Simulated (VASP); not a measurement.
Here is a VASP 6.6.1 calculation.

Contents of INCAR:

```
PREC = Accurate
ENCUT = 500
EDIFF = 1E-6
ISMEAR = 0
SIGMA = 0.1
LREAL = F
LASPH = T
NELM = 200
ALGO = Normal
ISIF = 2
LWAVE = F
LCHARG = F
ISPIN = 2
MAGMOM = -0.27 -0.27 1.62 1.62 1.62 1.62
LORBIT = 11
NUPDOWN = 5.0
LMAXMIX = 4
GGA = PE
NBANDS = 50
GGA_COMPAT = F
```

File KPOINTS:

```
regular mesh
0
Gamma
  8 8 8
```

POSCAR

```
YMn2
1.0
    0.0000000000      3.8300000000      3.8300000000
    3.8300000000      0.0000000000      3.8300000000
    3.8300000000      3.8300000000      0.0000000000
Y Mn
2 4
Direct
    0.5000000000      0.5000000000      0.5000000000
    0.7500000000      0.7500000000      0.7500000000
    0.1250000000      0.1250000000      0.1250000000
    0.6250000000      0.1250000000      0.1250000000
    0.1250000000      0.1250000000      0.6250000000
    0.1250000000      0.6250000000      0.1250000000
```

Potentials or basis: VASP PAW PBE potentials, release 64 (Y_sv, Mn_pv).

Run with:

```bash
$ cat potpaw_PBE.64/Y_sv/POTCAR potpaw_PBE.64/Mn_pv/POTCAR > POTCAR
$ mpirun -np 1 vasp_std > vasp.out
```

Question: What does it give for the pressure?

Answer: -14.0 GPa.

Caveat: the cell stands under tension; the total moment is fixed, so each spin has its own Fermi level and the state may be an excited one.

Timing: the PBE single point behind this (6 atoms in its input) took 5.1 min on one MPI rank of Intel Xeon Platinum 8259CL (Skylake/Cascade Lake). The host was shared with other jobs, which can slow a run.
